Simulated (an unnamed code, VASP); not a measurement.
One calculation of Sn2TeS3, two programs

File INCAR:

```
PREC     = Accurate       # precision mode
ENCUT    = 600            # plane-wave cutoff, eV
EDIFF    = 1E-7           # SCF threshold, eV
ISMEAR   = 0              # smearing method
SIGMA    = 0.1            # smearing width, eV
LREAL    = F              # projectors in reciprocal space
LASPH    = T              # aspherical terms in the spheres
NELM     = 100            # most SCF steps
ALGO     = Normal         # electronic algorithm
ISIF     = 3              # what is computed and relaxed
LWAVE    = F              # write WAVECAR
LCHARG   = F              # write CHGCAR
GGA      = PE             # functional
IBRION   = 2              # ionic algorithm
NSW      = 90             # ionic steps
EDIFFG   = -0.04          # ionic threshold
```

Contents of KPOINTS:

```
Automatic mesh
0
Gamma
  3 3 3
```

File POSCAR:

```
Sn2TeS3
1.0
    3.1348868100      1.8099277400      5.2290992600
   -3.1348868100      1.8099277400      5.2290992600
    0.0000000000     -3.6198554900      5.2290992600
Sn Te S
2 1 3
Direct
    0.1222017900      0.1222017900      0.1222017900
    0.8777982100      0.8777982100      0.8777982100
    0.5000000000      0.5000000000      0.5000000000
    0.0000000000      0.5000000000      0.5000000000
    0.5000000000      0.0000000000      0.5000000000
    0.5000000000      0.5000000000      0.0000000000
```

Input for the unnamed code:

```yaml
crystal:
  lattice:
    - [3.13488681, 1.80992774, 5.22909926]
    - [-3.13488681, 1.80992774, 5.22909926]
    - [0.0, -3.61985549, 5.22909926]
  atoms:
    - { symbol: Sn, position: [0.12220179, 0.12220179, 0.12220179] }
    - { symbol: Sn, position: [0.87779821, 0.87779821, 0.87779821] }
    - { symbol: Te, position: [0.5, 0.5, 0.5] }
    - { symbol: S, position: [0.0, 0.5, 0.5] }
    - { symbol: S, position: [0.5, 0.0, 0.5] }
    - { symbol: S, position: [0.5, 0.5, 0.0] }
basis:
  ecutwfc: 420
kpoints:
  mp_grid: { grid: [3, 3, 3] }
hamiltonian:
  xc: pbe
scf:
  occupations: { method: gaussian, width: 0.1 }
  lower_state_search: "off"
output:
  forces: true
  stress: true
  eigenvalues: true
relax:
  adjacent_minimum: "off"
  f_tol: 0.04
  max_steps: 70
  cell: { stress_tol: 0.4 }
```

Change from the starting cell: species swapped into the Zr2AlFe3 type (R-3m, No. 166).

Alike in both runs: task relaxation of cell and atoms; functional PBE; k mesh 3 × 3 × 3; occupations gaussian, width 0.1 eV; no spin polarisation.

|  | VASP | unnamed code |
| --- | --- | --- |
| version | VASP 6.6.1 | unnamed code |
| potentials or method | VASP PAW PBE potentials, release 64 (Sn_d, Te, S) | scalar-relativistic, plane waves, PAW |
| plane-wave cutoff (eV) | 600 | 420 |
| valence electrons in the cell | 52 | 62 |

VASP gave:

| Property | Result |
| --- | --- |
| gap on the k mesh at the Fermi level, each at its own relaxed structure (eV) | none |
| relaxed volume (Å³/atom) | 23.86 |
| relaxed length of the cell vector where the two differ most in proportion (Å) | 6.287 |

Problem. Estimate the unnamed code's values.

Solution. gap on the k mesh at the Fermi level, each at its own relaxed structure (eV): none; relaxed volume (Å³/atom): 23.87; relaxed length of the cell vector where the two differ most in proportion (Å): 6.286.

A gap of «none» marks a metal or a gap that the smearing closes. VASP's potentials hold 52 valence electrons a cell and the unnamed code's 62, so a difference there can come from the potentials and not from the codes.

The k mesh is coarse, so the values compare programs but aren't converged. Neither program's run includes spin-orbit coupling. Noted on VASP's run: the volume moved by over 15 %.

Cost of the runs:

|  | unnamed code | VASP |
| --- | --- | --- |
| wall time | 138 s | not given |
| run on | 1 thread | 1 core |
| processor | Intel Xeon at 2.5 GHz (Skylake/Cascade Lake) | AMD EPYC 9R45 (Zen 5) |
| launch command | `dft run input.yaml --threads 1 --pin off --max-ram 2560MiB --backend cpu --events-out ev --progress --plain --runs-dir out` | `mpirun -np 1 vasp_std > vasp.out` |

Each run was timed once on a host shared with other jobs, which can slow it. The unnamed code's time covers its whole relaxation, of 13 steps. The unnamed code was a development build. These times show the scale of the cost.
